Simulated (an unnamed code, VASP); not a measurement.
## One calculation of Lu2NF3, two programs

```xyz
6
Lattice="3.4529 0.0000 0.0000 0.0000 3.4529 0.0000 0.0000 0.0000 7.6211" Properties=species:S:1:pos:R:3 pbc="T T T"
Lu    0.0000    1.7264    5.6129
Lu    1.7264    0.0000    2.0082
N     0.0000    0.0000    0.0000
F     1.7264    1.7264    0.0000
F     0.0000    1.7264    2.9227
F     1.7264    0.0000    4.6984
```

Change from the starting cell: species swapped into the Zr2CuSb3 type (P-4m2, No. 115).

Alike in both runs: task single point; functional PBE; k mesh 6 × 6 × 2; occupations gaussian, width 0.1 eV; no spin polarisation.

```csv
,VASP,unnamed code
version,VASP 6.6.1,unnamed code
potentials or method,"VASP PAW PBE potentials, release 64 (Lu, N, F)","scalar-relativistic, plane waves, PAW"
plane-wave cutoff (eV),520,420
valence electrons in the cell,76,76
```

The unnamed code gave:

| Item | Value |
| --- | --- |
| gap on the k mesh at the Fermi level (eV) | none |
| pressure (GPa) | -12.4 |
| traceless stress, the component that is largest in VASP (GPa) | -27.92 |
| rms of the force components (eV/Å) | 1.515 |

Question: Estimate VASP's values.

Answer: gap on the k mesh at the Fermi level (eV): none; pressure (GPa): -12.4; traceless stress, the component that is largest in VASP (GPa): -27.87; rms of the force components (eV/Å): 1.509.

Atom by atom the forces differ by 0.006 eV/Å (rms over components). A gap of «none» marks a metal or a gap that the smearing closes. The functional is the same, so the differences come from potentials, cutoffs and numerics.

The k mesh is coarse, so the values compare programs but aren't converged. Spin-orbit coupling is off throughout.

Run times:

- unnamed code: 9.8 s of wall time on 1 thread of an Arm Neoverse V2, started by `dft run input.yaml --threads 1 --pin off --max-ram 2560MiB --backend cpu --events-out ev --progress --plain --runs-dir out`.

Each time is that of a single run on a host shared with other jobs, which can slow it. A time includes anything else that the run computed. The unnamed code was a development build. These times show the scale of the cost.
